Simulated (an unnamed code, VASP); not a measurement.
**Hf8O15: VASP beside the unnamed code**

```xyz
23
Lattice="0.0000 5.0697 5.1017 5.2943 0.0000 5.1017 5.2943 5.0697 0.0000" Properties=species:S:1:pos:R:3 pbc="T T T"
Hf    0.1722    1.3477    1.3197
Hf    5.5337    6.4345    6.3407
Hf    7.8081    6.4289    3.8400
Hf    7.7593    6.4202    8.9520
Hf    2.8296    3.6981    1.3191
Hf    2.8461    3.6994    6.3713
Hf    5.1359    3.6998    3.8309
Hf   10.3880    8.7810    8.9504
O     1.9655    0.4004    1.8438
O     7.2693    5.4504    6.9851
O     5.9593    5.4602    9.5247
O     3.9082    2.3535    2.5316
O     9.1938    7.3668    7.6121
O     4.0419    2.3215    5.0641
O     4.0455    7.3883    5.0628
O     6.6819    2.7599    5.0784
O     5.9390    5.5325    4.4082
O     1.2420    2.7604    2.5942
O     6.5624    7.8230    7.5793
O     4.6205    4.6790    1.8833
O     4.5711    4.7304    7.0042
O     8.5780    4.6697    4.4638
O     3.2986    4.6382    4.4105
```

Alike in both runs: functional PBE; k mesh 1 × 1 × 1; occupations fermi-dirac, width 0.01 eV; no spin polarisation.

The unnamed code relaxed the structure, and its values are those at the end. VASP's run is a single point on that final structure, the one shown.

|  | VASP | unnamed code |
| --- | --- | --- |
| version | VASP 6.6.1 | unnamed code |
| potentials or method | VASP PAW PBE potentials, release 64 (Hf_pv, O), cutoff 520 eV | plane-wave PAW DFT |
| valence electrons in the cell | 170 | 298 |

The unnamed code gave:

```
rms of the force components (eV/Å) : 0.003
```

Estimate VASP's values.

rms of the force components (eV/Å): 0.040.

VASP's potentials hold 170 valence electrons a cell and the unnamed code's 298, so a difference there can come from the potentials and not from the codes.

Neither program's run includes spin-orbit coupling.

Run times:

- unnamed code: 4.6 s of wall time on 1 NVIDIA H100 GPU, with 2 threads of an AMD EPYC 7R13 (Zen 3).

Each run was timed once on a host shared with other jobs, which can slow it. The unnamed code's time covers its whole relaxation, of 7 steps. The unnamed code was a development build.
